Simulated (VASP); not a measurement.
## AcS: relaxation of shape and atoms at fixed volume with PBEsol

AcS:

```
CELL_PARAMETERS angstrom
4.04593 0.00000 0.00000
-2.02296 3.50388 0.00000
0.00000 0.00000 3.91035
ATOMIC_POSITIONS crystal
Ac 0.00000 0.00000 0.00000
S 0.66667 0.33333 0.50000
```

```
Program                : VASP 6.6.1
Task                   : relaxation of shape and atoms at fixed volume
Functional             : PBEsol
Potentials or basis    : VASP PAW PBE potentials, release 64 (Ac, S)
Cutoff                 : 600 eV
k mesh                 : 10 × 10 × 8
Occupations            : gaussian, width 0.05 eV
Spin                   : no spin polarisation
Dipole correction      : no
Further INCAR settings : ALGO = Normal; EDIFF = 1e-06; IBRION = 2; EDIFFG = -0.01; NSW = 60; ISIF = 4
```

```
Energy gained by relaxing : 0.2 meV/atom
Ionic steps               : 3
Pressure after relaxing   : 0.1 GPa
Band gap on the k mesh    : zero (an odd number of electrons rules out a gap without spin polarisation)
```

Step by step:
| step | energy change (eV) | largest force (eV/Å) | pressure (GPa) | volume (Å³) |
| --- | --- | --- | --- | --- |
| 1 | 0.0000 | 0.0000 | 0.13 | 55.43 |
| 2 | -0.0003 | 0.0000 | 0.09 | 55.43 |
| 3 | -0.0004 | 0.0000 | 0.06 | 55.43 |

Final structure:
```xyz
2
Lattice="4.0371 0.0000 0.0000 -2.0185 3.4962 0.0000 0.0000 0.0000 3.9275" Properties=species:S:1:pos:R:3 pbc="T T T"
Ac    0.0000    0.0000    3.9275
S     2.0186    1.1654    1.9637
```

Levels at points of the mesh, in eV from the Fermi level:
| k point | band 6 | band 7 | band 8 | band 9 | band 10 | band 11 | band 12 |
| --- | --- | --- | --- | --- | --- | --- | --- |
| (0.00, 0.00, 0.00) | -3.54 | -3.54 | -2.85 | -1.58 | 0.07 | 2.74 | 2.74 |
| (0.50, 0.00, 0.00) | -5.32 | -4.03 | -3.06 | -1.15 | 2.98 | 3.13 | 3.26 |
| (0.00, 0.00, 0.50) | -5.97 | -3.52 | -3.52 | 1.13 | 1.13 | 1.37 | 2.29 |
| (0.50, 0.00, 0.50) | -4.63 | -4.24 | -4.14 | 0.83 | 2.36 | 4.05 | 4.62 |

Wall time 38 s on 1 thread of Intel(R) Xeon(R) 6975P-C (Granite Rapids), with other jobs on the host, peak memory 0.24 GiB.

Caveat: the PAW data sets were made with another functional, which shifts forces and pressure a little; spin-orbit coupling is left out, which moves the levels of the heavy elements; an odd number of electrons without spin polarisation forces a metal; a magnetic or distorted state may lie lower.
